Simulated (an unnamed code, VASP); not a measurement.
**Ta in VASP and in the unnamed code**

Contents of INCAR:

```
PREC     = Accurate       # precision mode
ENCUT    = 500            # plane-wave cutoff, eV
EDIFF    = 1E-6           # SCF threshold, eV
ISMEAR   = 0              # smearing method
SIGMA    = 0.15           # smearing width, eV
LREAL    = F              # projectors in reciprocal space
LASPH    = T              # aspherical terms in the spheres
NELM     = 200            # most SCF steps
ALGO     = Normal         # electronic algorithm
ISIF     = 2              # what is computed and relaxed
LWAVE    = F              # write WAVECAR
LCHARG   = F              # write CHGCAR
LMAXMIX  = 4              # l up to which the mixer works
LDAU     = T              # DFT+U
LDAUTYPE = 2            
LDAUL    = 2              # shell
LDAUU    = 8              # U, eV
LDAUJ    = 0            
LDAUPRINT= 1            
GGA      = PS             # functional
NBANDS   = 12             # bands
GGA_COMPAT= F
```

File KPOINTS:

```
Automatic mesh
0
Gamma
  22 22 22
```

POSCAR

```
Ta
1.0
   -1.5810474224      1.5810474224      1.8359122669
    1.5810474224     -1.5810474224      1.8359122669
    1.5810474224      1.5810474224     -1.8359122669
Ta
1
Direct
    0.0000000000      0.0000000000      0.0000000000
```

Input for the unnamed code:

```yaml
crystal:
  lattice:
    - [-1.5810474224, 1.5810474224, 1.8359122669]
    - [1.5810474224, -1.5810474224, 1.8359122669]
    - [1.5810474224, 1.5810474224, -1.8359122669]
  atoms:
    - { symbol: Ta, position: [0.0, 0.0, 0.0] }
kpoints:
  mp_grid: { grid: [22, 22, 22] }
hamiltonian:
  xc: pbesol
  pseudopotentials: { kind: paw, paw: { folder: soft_1 } }
  hubbard: { sites: [{ species: Ta, l: d, u_eff: 8.0 }], double_counting: fll }
scf:
  occupations: { method: gaussian, width: 0.15 }
output:
  forces: true
  eigenvalues: true
  stress: true
```

Alike in both runs: task single point; functional PBEsol; k mesh 22 × 22 × 22; occupations gaussian, width 0.15 eV; no spin polarisation; Hubbard terms Ta d U = 8.0 eV.

```csv
,VASP,unnamed code
version,VASP 6.6.1,unnamed code
potentials or method,"VASP PAW PBE potentials, release 64 (Ta_sv_GW)","scalar-relativistic, plane waves, PAW"
plane-wave cutoff (eV),500,420
valence electrons in the cell,13,13
```

The unnamed code gave:

* gap on the k mesh at the Fermi level (eV): none
* pressure (GPa): 7.0
* traceless stress, the component that is largest in VASP (GPa): -7.43

Task: Estimate VASP's values.

Result: gap on the k mesh at the Fermi level (eV): none; pressure (GPa): 25.0; traceless stress, the component that is largest in VASP (GPa): -3.74.

VASP's potentials were made for PBE, not for PBEsol, and the unnamed code warns of the same on its side. The programs project onto different local orbitals, so the same U acts differently, and such runs can settle in different states. A gap of «none» marks a metal or a gap that the smearing closes. The unnamed code's warnings: filled band counts differ across k points.

Neither program's run includes spin-orbit coupling.

Cost of the runs:

- unnamed code: 16 s of wall time on 1 thread of an Arm Neoverse V2, started by `dft run input.yaml --threads 1 --pin off --max-ram 2048MiB --backend cpu --events-out ev --progress --plain --runs-dir out`.

Each run was timed once on a shared host, so it is rough. A run may also have computed things that aren't shown. The unnamed code was a development build. These times show the scale of the cost.
